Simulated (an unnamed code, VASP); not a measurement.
**One calculation of LiBr, two programs**

File INCAR:

```
ALGO = Normal
EDIFF = 1E-6
ENCUT = 750
GGA = PS
GGA_COMPAT = F
ISIF = 2
ISMEAR = 0
LASPH = T
LCHARG = F
LREAL = F
LWAVE = F
NBANDS = 12
NELM = 120
PREC = Accurate
SIGMA = 0.05
```

KPOINTS

```
k-points
0
Gamma
  8 8 8
```

The input POSCAR:

```
LiBr
1.0
    0.0000000000      2.5533596624      2.5533596624
    2.5533596624      0.0000000000      2.5533596624
    2.5533596624      2.5533596624      0.0000000000
Li Br
1 1
Direct
    0.0000000000      0.0000000000      0.0000000000
    0.5000000000      0.5000000000      0.5000000000
```

Input for the unnamed code:

```yaml
crystal:
  lattice:
    - [0.0, 2.5533596624, 2.5533596624]
    - [2.5533596624, 0.0, 2.5533596624]
    - [2.5533596624, 2.5533596624, 0.0]
  atoms:
    - { symbol: Li, position: [0.0, 0.0, 0.0] }
    - { symbol: Br, position: [0.5, 0.5, 0.5] }
basis:
  ecutwfc: 520.0
kpoints:
  mp_grid: { grid: [8, 8, 8] }
hamiltonian:
  xc: pbesol
  pseudopotentials: { kind: paw }
scf:
  occupations: { method: gaussian, width: 0.05 }
output:
  forces: true
  stress: true
  eigenvalues: true
```

Alike in both runs: task single point; functional PBEsol; k mesh 8 × 8 × 8; occupations gaussian, width 0.05 eV; no spin polarisation.

|  | VASP | unnamed code |
| --- | --- | --- |
| version | VASP 6.6.1 | unnamed code |
| potentials or method | VASP PAW PBE potentials, release 64 (Li_sv, Br), cutoff 750 eV | scalar-relativistic, plane waves, PAW |
| valence electrons in the cell | 10 | 10 |

```tsv
	VASP	unnamed code	unnamed code less VASP
gap on the k mesh at the Fermi level (eV)	5.54	5.54	+0.005
least direct gap on the mesh (eV)	5.93	5.93	+0.004
pressure (GPa)	7.3	7.3	-0.01
```

VASP's potentials were made for PBE, not for PBEsol.

How long it took:

- unnamed code: 1.8 s of wall time on 1 thread of an Arm Neoverse N1, started by `dft run input.yaml --threads 1 --pin off --max-ram 2048MiB --backend cpu --events-out ev --progress --plain --runs-dir out`.

Each run was timed once on a host shared with other jobs, which can slow it. A time includes anything else that the run computed. The unnamed code was a development build.
